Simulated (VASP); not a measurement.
**SiC: single point with LDA**

The system is SiC.

```xyz
12
Lattice="3.0593 0.0000 0.0000 -1.5296 2.6494 0.0000 0.0000 0.0000 15.0107" Properties=species:S:1:pos:R:3 pbc="T T T"
Si    0.0000    0.0000    1.8769
Si    0.0000    0.0000    9.3823
Si    0.0000    1.7663    4.3804
Si    1.5296    0.8831   11.8858
Si    0.0000    1.7663   14.3849
Si    1.5296    0.8831    6.8795
C     0.0000    0.0000   -0.0047
C     0.0000    0.0000    7.5006
C     0.0000    1.7663    2.5042
C     1.5296    0.8831   10.0095
C     0.0000    1.7663   12.5087
C     1.5296    0.8831    5.0034
```

```yaml
Program: VASP 6.6.1
Task: single point
Functional: LDA
Potentials_or_basis: VASP PAW LDA potentials, release 64 (Si, C)
Cutoff: 520 eV
k_mesh: 10 × 10 × 2
Occupations: gaussian, width 0.01 eV
Spin: no spin polarisation
```

```yaml
Pressure: 0.4 GPa
Band_gap_on_the_k_mesh: 1.97 eV (least direct gap 3.07 eV)
```

Levels at points of the mesh, in eV from the valence-band top:
```csv
k point,band 22,band 23,band 24,band 25,band 26,band 27
"(0.00, 0.00, 0.00)",-0.04,0.00,0.00,5.31,5.48,5.90
"(0.50, 0.00, 0.00)",-1.80,-1.69,-1.11,1.97,2.16,3.16
"(0.00, 0.00, 0.50)",-0.10,-0.10,-0.10,5.38,5.38,6.13
"(0.50, 0.00, 0.50)",-1.73,-1.32,-1.32,2.01,2.01,3.38
```

Run time: 53 s on 1 thread of Intel(R) Xeon(R) 6975P-C (Granite Rapids), on a shared host, peak memory 0.23 GiB.

A k mesh can miss the band edges. LDA gaps usually lie below the measured ones, often by a third to a half.
